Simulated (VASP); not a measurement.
Set up this calculation in VASP 6.6.1, as the native input.

```
Task                   : single point
Functional             : r2SCAN
Potentials or basis    : VASP PAW PBE potentials, release 64 (Fe)
Cutoff                 : 520 eV
k mesh                 : 17 × 17 × 17
Occupations            : fermi-dirac, width 0.1 eV
Spin                   : no spin polarisation
Dipole correction      : no
Further INCAR settings : ALGO = Normal; EDIFF = 1e-06; NBANDS = 10
```

Crystal: Fe.

```xyz
1
Lattice="-1.3419 1.3419 1.3419 1.3419 -1.3419 1.3419 1.3419 1.3419 -1.3419" Properties=species:S:1:pos:R:3 pbc="T T T"
Fe    0.0000    0.0000    0.0000
```

One way to write it, as run:

POSCAR

```
Fe
1.0
   -1.3419230302      1.3419230302      1.3419230302
    1.3419230302     -1.3419230302      1.3419230302
    1.3419230302      1.3419230302     -1.3419230302
Fe
1
Direct
    0.0000000000      0.0000000000      0.0000000000
```

INCAR.step1

```
PREC = Accurate
ENCUT = 520
ISMEAR = -1
SIGMA = 0.1
LREAL = F
LASPH = T
NELM = 100
NBANDS = 10
GGA = PE
ALGO = Normal
EDIFF = 1E-4
LWAVE = T
LCHARG = F
```

INCAR.step2

```
PREC = Accurate
ENCUT = 520
EDIFF = 1E-6
ISMEAR = -1
SIGMA = 0.1
LREAL = F
LASPH = T
NELM = 100
ALGO = Normal
ISIF = 2
LWAVE = F
LCHARG = T
METAGGA = R2SCAN
LMIXTAU = T
LELF = T
LVHAR = T
NBANDS = 10
ISTART = 1
```

KPOINTS

```
Automatic mesh
0
Gamma
  17 17 17
```

Potentials or basis: VASP PAW PBE potentials, release 64 (Fe).

Launch:

```console
$ cat potpaw_PBE.64/Fe/POTCAR > POTCAR
$ cp INCAR.step1 INCAR
$ mpirun -np 1 vasp_std > vasp.out
$ cp INCAR.step2 INCAR
$ mpirun -np 1 vasp_std > vasp.out
```

It gave:

```
Pressure               : 17.7 GPa
Band gap on the k mesh : zero (band 4 reaches 8.61 eV, above the bottom of band 5 at 6.29 eV)
```

Caveat: the PAW data sets were made with another functional, which shifts forces and pressure a little; the run has no spin polarisation.

It took 71 s on 1 thread of Intel(R) Xeon(R) Platinum 8259CL CPU @ 2.50GHz (Skylake/Cascade Lake) (shared host), peak memory 0.13 GiB.
